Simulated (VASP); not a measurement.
# Ta2N (P-3m1) in VASP: a series of runs

The runs below take Ta2N through single point, with LDA.

Everything below comes from runs of VASP 6.6.1. Logs are shortened: lines on timing, memory, paths and dates and some standing lists are left out, and cuts for length are marked.

### 1 The cell of the first run

The structure is trigonal, space group P-3m1 (No. 164). Conventional cell: a = 2.899 Å, b = 2.899 Å, c = 4.912 Å, α = 90.00°, β = 90.00°, γ = 120.00°. Within 3.0 Å of Ta (site symmetry 3m) lie 3 N at 2.09 Å and 12 Ta at 2.90 to 3.00 Å. N (site symmetry -3m) has 6 Ta at 2.09 Å and 6 N at 2.90 Å within 2.9 Å.

### 2 Single point, LDA (11.92 Å³/atom)

Input file INCAR:

```
ALGO = Normal
EDIFF = 1E-7
ENCUT = 520
GGA = CA
ISIF = 2
ISMEAR = 0
LASPH = True
LCHARG = False
LREAL = False
LWAVE = False
NBANDS = 20
NELM = 100
PREC = Accurate
SIGMA = 0.15
```

Input file KPOINTS:

```
k-points
0
Gamma
  18 18 10
```

Input file POSCAR:

```
Ta2N
1.0
    2.8993836059      0.0000000000      0.0000000000
   -1.4496918030      2.5109398580      0.0000000000
    0.0000000000      0.0000000000      4.9115558284
Ta N
2 1
Direct
    0.6666666667      0.3333333333      0.7466885012
    0.3333333333      0.6666666667      0.2533114988
    0.0000000000      0.0000000000      0.0000000000
```

Potentials or basis: VASP PAW LDA potentials, release 64 (Ta_pv, N).

The run is started by

```bash
> cat potpaw_LDA.64/Ta_pv/POTCAR potpaw_LDA.64/N/POTCAR > POTCAR
> mpirun -np 1 vasp_std > vasp.out
```

OUTCAR:

```text
EDIFF = 1E-7
   ENCUT = 520
   GGA = CA
   ISIF = 2
   ISMEAR = 0
   LASPH = True
   LREAL = False
   NELM = 100
   PREC = Accurate

 ion  position               nearest neighbor table
   1  0.667  0.333  0.747-   3 2.09   3 2.09   3 2.09   2 2.95   2 2.95   2 2.95   2 3.00   2 3.00
                             2 3.00
   2  0.333  0.667  0.253-   3 2.09   3 2.09   3 2.09   1 2.95   1 2.95   1 2.95   1 3.00   1 3.00
                             1 3.00
   3  0.000  0.000  0.000-   1 2.09   2 2.09   1 2.09   2 2.09   1 2.09   2 2.09

  LATTYP: Found a hexagonal cell.
 ALAT       =     2.8993836059
 C/A-ratio  =     1.6940000000

  Lattice vectors:

 A1 = (   2.8993836059,   0.0000000000,   0.0000000000)
 A2 = (  -1.4496918030,   2.5109398580,   0.0000000000)
 A3 = (   0.0000000000,   0.0000000000,   4.9115558284)

Analysis of symmetry for initial positions (statically):
=====================================================================
 Subroutine PRICEL returns:
 Original cell was already a primitive cell.

 Routine SETGRP: Setting up the symmetry group for a
 hexagonal supercell.

 Subroutine GETGRP returns: Found 12 space group operations
 (whereof 12 operations were pure point group operations)
 out of a pool of 24 trial point group operations.

The static configuration has the point symmetry D_3d.

Analysis of symmetry for dynamics (positions and initial velocities):
=====================================================================
 Subroutine PRICEL returns:
 Original cell was already a primitive cell.

 Routine SETGRP: Setting up the symmetry group for a
 hexagonal supercell.

 Subroutine GETGRP returns: Found 12 space group operations
 (whereof 12 operations were pure point group operations)
 out of a pool of 24 trial point group operations.

The dynamic configuration has the point symmetry D_3d.

 Subroutine INISYM returns: Found 12 space group operations
 (whereof 12 operations are pure point group operations),
 and found     1 'primitive' translations

----------------------------------------------------------------------------------------

                                     Primitive cell

  volume of cell :      35.7570

  direct lattice vectors                    reciprocal lattice vectors
     2.899383606  0.000000000  0.000000000     0.344900895  0.199128624  0.000000000
    -1.449691803  2.510939858  0.000000000     0.000000000  0.398257249  0.000000000
     0.000000000  0.000000000  4.911555828     0.000000000  0.000000000  0.203601473

  length of vectors
     2.899383606  2.899383606  4.911555828     0.398257249  0.398257249  0.203601473

  position of ions in fractional coordinates (direct lattice)
     0.666666667  0.333333333  0.746688501
     0.333333333  0.666666667  0.253311499
     0.000000000  0.000000000  0.000000000

  ion indices of the primitive-cell ions
   primitive index   ion index
                 1           1
                 2           2
                 3           3

----------------------------------------------------------------------------------------

 KPOINTS: k-points

Automatic generation of k-mesh.
 Grid dimensions read from file:
 generate k-points for:   18   18   10

 Generating k-lattice:

  Cartesian coordinates                     Fractional coordinates (reciprocal lattice)
     0.019161161  0.011062701  0.000000000     0.055555556 -0.000000000  0.000000000
     0.000000000  0.022125403  0.000000000     0.000000000  0.055555556  0.000000000
     0.000000000  0.000000000  0.020360147     0.000000000  0.000000000  0.100000000

  Length of vectors
     0.022125403  0.022125403  0.020360147

  Shift w.r.t. Gamma in fractional coordinates (k-lattice)
     0.000000000  0.000000000  0.000000000

 Subroutine IBZKPT returns following result:
 ===========================================

 Found    330 irreducible k-points:

 Following reciprocal coordinates:
            Coordinates               Weight
  0.000000  0.000000  0.000000      1.000000
  0.055556 -0.000000  0.000000      6.000000
  0.111111 -0.000000  0.000000      6.000000
  0.166667  0.000000  0.000000      6.000000
  0.222222  0.000000  0.000000      6.000000
  0.277778  0.000000  0.000000      6.000000
[... 16 lines left out ...]
  0.333333  0.111111  0.000000     12.000000
  0.388889  0.111111  0.000000     12.000000
 [... further k-points ...]
   k-points           NKPTS =    330   k-points in BZ     NKDIM =    330   number of bands    NBANDS=     20
   number of dos      NEDOS =    301   number of ions     NIONS =      3
   total plane-waves  NPLWV =  23040
   dimension x,y,z NGX =    24 NGY =   24 NGZ =   40
   dimension x,y,z NGXF=    48 NGYF=   48 NGZF=   80
   ions per type =               2   1
   NGX,Y,Z   is equivalent  to a cutoff of  13.76, 13.76, 13.54 a.u.
   NGXF,Y,Z  is equivalent  to a cutoff of  27.52, 27.52, 27.08 a.u.
 SYSTEM =  unknown system
   PREC   = accura    normal or accurate (medium, high low for compatibility)
   ISTART =      0    job   : 0-new  1-cont  2-samecut
   ICHARG =      2    charge: 1-file 2-atom 10-const
   ISPIN  =      1    spin polarized calculation?
   LNONCOLLINEAR =      F non collinear calculations
   LSORBIT =      F    spin-orbit coupling
   LASPH  =      T    aspherical Exc in radial PAW
   ENCUT  =  520.0 eV  38.22 Ry    6.18 a.u.   5.39  5.39  9.13*2*pi/ulx,y,z
   NELM   =    100;   NELMIN=  2; NELMDL= -5     # of ELM steps
   EDIFF  = 0.1E-06   stopping-criterion for ELM
   LREAL  =      F    real-space projection
   EDIFFG = 0.1E-05   stopping-criterion for IOM
   NSW    =      0    number of steps for IOM
   IBRION =     -1    ionic relax: 0-MD 1-quasi-New 2-CG
   NFREE  =      0    steps in history (QN), initial steepest desc. (CG)
   ISIF   =      2    stress and relaxation
   ISYM   =      2    0-nonsym 1-usesym 2-fastsym
   POTIM  = 0.5000    time-step for ionic-motion
   TEBEG  =    0.0;   TEEND  =   0.0 temperature during run
   PSTRESS=    0.0 pullay stress
   NELECT =      27.0000    total number of electrons
   NUPDOWN=      -1.0000    fix difference up-down
   EMIN   =  10.00;   EMAX   =-10.00  energy-range for DOS
   EFERMI =   0.00;   METHOD = LEGACY
   ISMEAR =     0;   SIGMA  =   0.15  broadening in eV -4-tet -1-fermi 0-gaus
   EFERMI_NEDOS =   21; number of points for ismear=-14 and -15
   IALGO  =     38    algorithm
   IMIX   =      4    mixing-type and parameters
     AMIX     =   0.40;   BMIX     =  1.00
     AMIX_MAG =   1.60;   BMIX_MAG =  1.00
  volume/ion in A,a.u.               =      11.92        80.43
  Fermi-wavevector in a.u.,A,eV,Ry     =   1.490765  2.817137 30.237302  2.222379
  Thomas-Fermi vector in A             =   2.603505
   LORBIT       =      0    0 simple, 1 ext, 2 COOP (PROOUT), +10 PAW based schemes
   GGA     = CA    functional components
   LHFCALC =     F    Hartree Fock is set to
   AEXX    =    0.0000 exact exchange contribution
   IVDW    =     0    specifies the selected vdW correction
   LEPSILON=     F    determine dielectric tensor
   LRPA    =     F    only Hartree local field effects (RPA)
 non-spin polarized calculation
 Gauss-broadening in eV      SIGMA  =   0.15
  energy-cutoff  :      520.00
  volume of cell :       35.76
 maximum number of plane-waves:       990
 NGX is ok and might be reduce to    24

 number of electron      27.0000001 magnetization

 Free energy of the ion-electron system (eV)
  ---------------------------------------------------
  ext. energy  EPLUGINS =         0.00000000
  ---------------------------------------------------
  free energy    TOTEN  =       -37.21097047 eV

  energy without entropy =      -37.19862737  energy(sigma->0) =      -37.20479892

 E-fermi :   8.5451     XC(G=0): -13.7545

 val. band max:        8.5309697908   @ k =   0.1111   0.1111   0.5000
 cond. band min:       8.5519359921   @ k =   0.0000   0.2222   0.2000
 fundamental gap:      0.0209662013
 Fermi energy:         8.5451183737

 k-point     1 :       0.0000    0.0000    0.0000
  band No.  band energies     occupation
      1     -26.9435      2.00000
      2     -25.6351      2.00000
      3     -25.6351      2.00000
      4     -25.6005      2.00000
      5     -25.5132      2.00000
      6     -25.5132      2.00000
[... 12 lines left out ...]
     19      10.0359      0.00000
     20      14.4895      0.00000

 k-point     2 :       0.0556   -0.0000    0.0000
  band No.  band energies     occupation
      1     -26.9288      2.00000
      2     -25.6759      2.00000
      3     -25.6476      2.00000
      4     -25.6016      2.00000
      5     -25.5517      2.00000
      6     -25.5173      2.00000
[... 12 lines left out ...]
     19      10.4338      0.00000
     20      14.5465      0.00000

 k-point     3 :       0.1111   -0.0000    0.0000
  band No.  band energies     occupation
      1     -26.8855      2.00000
      2     -25.7888      2.00000
      3     -25.6819      2.00000
      4     -25.6624      2.00000
      5     -25.6077      2.00000
      6     -25.5306      2.00000
[... 12 lines left out ...]
     19      11.2261      0.00000
     20      14.5230      0.00000

 k-point     4 :       0.1667    0.0000    0.0000
  band No.  band energies     occupation
      1     -26.8172      2.00000
      2     -25.9597      2.00000
      3     -25.8216      2.00000
      4     -25.7319      2.00000
      5     -25.6236      2.00000
      6     -25.5531      2.00000
[... 429 lines left out ...]
 k-point    23 :       0.3333    0.1111    0.0000
  band No.  band energies     occupation
      1     -26.7387      2.00000
      2     -26.5067      2.00000
      3     -26.3356      2.00000
      4     -26.0131      2.00000
      5     -25.7948      2.00000
      6     -25.7631      2.00000
[... 12 lines left out ...]
     19      14.0914      0.00000
     20      14.9477      0.00000

 k-point    24 :       0.3889    0.1111    0.0000
  band No.  band energies     occupation
      1     -26.8262      2.00000
      2     -26.5701      2.00000
      3     -26.2615      2.00000
      4     -26.0540      2.00000
      5     -25.8405      2.00000
      6     -25.7883      2.00000
[... 12 lines left out ...]
     19      14.1801      0.00000
     20      14.6733      0.00000

 [... further k-points ...]

------------------------ aborting loop because EDIFF is reached ----------------------------------------

  FORCE on cell =-STRESS in cart. coord.  units (eV):
  Direction    XX          YY          ZZ          XY          YZ          ZX
  --------------------------------------------------------------------------------------
  -------------------------------------------------------------------------------------
  Total        9.2800772      9.2800772      4.6097103     -0.0000000      0.0000000      0.0000000
  in kB      415.8159062    415.8159062    206.5490226     -0.0000000      0.0000000      0.0000000
  external PRESSURE =     346.0602783 kB  Pullay stress =       0.0000000 kB

 VOLUME and BASIS-vectors are now :
 -----------------------------------------------------------------------------
  energy-cutoff  :      520.00
  volume of cell :       35.76
      direct lattice vectors                 reciprocal lattice vectors
     2.899383606  0.000000000  0.000000000     0.344900895  0.199128624  0.000000000
    -1.449691803  2.510939858  0.000000000     0.000000000  0.398257249  0.000000000
     0.000000000  0.000000000  4.911555828     0.000000000  0.000000000  0.203601473

 POSITION                                       TOTAL-FORCE (eV/Angst)
 -----------------------------------------------------------------------------------
      1.44969      0.83698      3.66740        -0.000000     -0.000000     -1.526068
     -0.00000      1.67396      1.24415         0.000000      0.000000      1.526068
      0.00000      0.00000      0.00000        -0.000000      0.000000      0.000000
 -----------------------------------------------------------------------------------
    total drift:                                0.000000     -0.000000      0.000000

  FREE ENERGIE OF THE ION-ELECTRON SYSTEM (eV)
  ---------------------------------------------------
  free  energy   TOTEN  =       -37.2109704679 eV

  energy  without entropy=      -37.1986273680  energy(sigma->0) =      -37.20479892
```

Wall time 3.3 min (1 thread of Intel Xeon Platinum 8259CL at 2.50GHz (Skylake/Cascade Lake), shared host); peak memory 0.31 GiB.

What came out:

| Item | Value |
| --- | --- |
| Free energy | -37.2110 eV |
| Pressure | 34.6 GPa |
| Largest force | 1.526 eV/Å |
| Band gap on the k mesh | zero (an odd number of electrons rules out a gap without spin polarisation) |

Forces in eV/Å, atoms in the order of the input:
```
Ta   0.000  0.000 -1.526
Ta   0.000  0.000  1.526
N    0.000  0.000  0.000
```

Stress tensor (GPa, compression positive):
```
41.58  0.00  0.00
 0.00 41.58  0.00
 0.00  0.00 20.65
```

Caveat: the stress differs along the axes, from 21 to 42 GPa; spin-orbit coupling is left out, which moves the levels of the heavy elements; forces of over 1 eV/Å act on the atoms, so gaps and moduli don't describe the material at rest.

[end of part 1 of 2]

The gap in the log of VASP goes by the Fermi energy; the results here count the filled bands.